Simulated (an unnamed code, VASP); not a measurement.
AlGa24H9C3N24 in VASP and in the unnamed code

```
Ga N Al C H
1.0
     9.56700    0.00000    0.00000
     0.00000   10.37000    0.00000
     0.00000    0.00000   19.18234
Ga N Al C H
24 24 1 3 9
Direct
  0.16667 0.00000 0.13033
  0.00000 0.25000 0.17832
  0.00040 0.00390 0.28175
  0.16779 0.26769 0.31279
  0.16667 0.50000 0.13033
  0.00000 0.75000 0.17832
  0.00005 0.50222 0.28181
  0.16696 0.76607 0.30976
  0.50000 0.00000 0.13033
  0.33333 0.25000 0.17832
  0.33287 0.00397 0.27866
  0.49975 0.26893 0.31130
  0.50000 0.50000 0.13033
  0.33333 0.75000 0.17832
  0.33332 0.50525 0.28133
  0.49915 0.75870 0.32530
  0.83333 0.00000 0.13033
  0.66667 0.25000 0.17832
  0.66780 0.00390 0.27876
  0.83260 0.26778 0.31255
  0.83333 0.50000 0.13033
  0.66667 0.75000 0.17832
  0.66649 0.50524 0.28149
  0.83261 0.76600 0.30987
  0.16667 0.18850 0.13033
  0.00000 0.43850 0.17832
  0.00019 0.18960 0.28178
  0.16733 0.44293 0.32255
  0.16667 0.68850 0.13033
  0.00000 0.93850 0.17832
  0.99982 0.68801 0.28041
  0.16806 0.94090 0.32085
  0.50000 0.18850 0.13033
  0.33333 0.43850 0.17832
  0.33353 0.18972 0.27950
  0.49985 0.44357 0.32228
  0.50000 0.68850 0.13033
  0.33333 0.93850 0.17832
  0.33585 0.69161 0.28013
  0.50046 0.94786 0.32572
  0.83333 0.18850 0.13033
  0.66667 0.43850 0.17832
  0.66642 0.18969 0.28008
  0.83269 0.44295 0.32252
  0.83333 0.68850 0.13033
  0.66667 0.93850 0.17832
  0.66336 0.69165 0.28073
  0.83280 0.94082 0.32046
  0.50009 0.00407 0.42383
  0.67553 0.08776 0.45539
  0.33094 0.10382 0.45097
  0.49170 0.79821 0.44335
  0.77073 0.04490 0.43332
  0.67582 0.19191 0.44332
  0.68271 0.08174 0.51263
  0.23480 0.06986 0.42543
  0.31510 0.09596 0.50771
  0.34343 0.20802 0.44086
  0.39052 0.81690 0.41887
  0.59670 0.81212 0.42212
  0.48724 0.73171 0.48709
```

Alike in both runs: task single point; functional PBEsol; k mesh 1 × 1 × 1; occupations gaussian, width 0.03 eV; no spin polarisation.

|  | VASP | unnamed code |
| --- | --- | --- |
| version | VASP 6.6.1 | unnamed code |
| potentials or method | VASP PAW PBE potentials, release 64 (Ga_d, N, Al, C, H) | scalar-relativistic, plane waves, PAW |
| plane-wave cutoff (eV) | 520 | 420 |
| valence electrons in the cell | 456 | 456 |

VASP gave:

```
rms of the force components (eV/Å) : 0.631
```

What did the unnamed code give for the same quantities?

rms of the force components (eV/Å): 0.626.

VASP's potentials were made for PBE, not for PBEsol. With one functional, cell and mesh, what is left measures potentials, basis and numerics.

Time and hardware:

- unnamed code: 2.6 s of wall time on 1 NVIDIA H100 GPU, with 4 threads of an AMD EPYC 7R13 (Zen 3).

Each time is that of a single run on a shared host, so it is rough. A time includes anything else that the run computed. The unnamed code was a development build.
